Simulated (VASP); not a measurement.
A run of VASP 6.6.1:

File INCAR:

```
SYSTEM = HfSi2
  PREC = Accurate
  ENCUT = 500
  EDIFF = 1E-6
  ISMEAR = 0
  SIGMA = 0.1
  LREAL = .False.
  LASPH = .True.
  NELM = 120
  ALGO = Normal
  ISIF = 2
  LWAVE = .False.
  LCHARG = .False.
  GGA = PE
  NBANDS = 48
  GGA_COMPAT = .False.
```

Contents of KPOINTS:

```
regular mesh
0
Gamma
  10 4 10
  0 0 0
```

File POSCAR:

```
HfSi2
1.0
    3.7561856297      0.0000000000      0.0000000000
    0.0000000000     14.8838401124      0.0000000000
    0.0000000000      0.0000000000      3.6139670754
Hf Si
4 8
Direct
    0.0000000000      0.1064574208      0.2500000000
    0.5000000000      0.3935425792      0.7500000000
    0.5000000000      0.6064574208      0.2500000000
    0.0000000000      0.8935425792      0.7500000000
    0.0000000000      0.4459699615      0.2500000000
    0.5000000000      0.0540300385      0.7500000000
    0.5000000000      0.2489004814      0.2500000000
    0.0000000000      0.2510995186      0.7500000000
    0.5000000000      0.9459699615      0.2500000000
    0.0000000000      0.5540300385      0.7500000000
    0.0000000000      0.7489004814      0.2500000000
    0.5000000000      0.7510995186      0.7500000000
```

Potentials or basis: VASP PAW PBE potentials, release 64 (Hf_pv, Si).

Launch:

```sh
$ cat potpaw_PBE.64/Hf_pv/POTCAR potpaw_PBE.64/Si/POTCAR > POTCAR
$ mpirun -np 1 vasp_std > vasp.out
```

Hardware: 1 thread of Oxide Virtual Turin-like Processor, with other jobs on the host.

Q: How long does it take, and how much memory?

A: Run time: 19 min on 1 thread of Oxide Virtual Turin-like Processor, on a shared host, peak memory 0.76 GiB. Counts: scf iterations 13, k points 108.
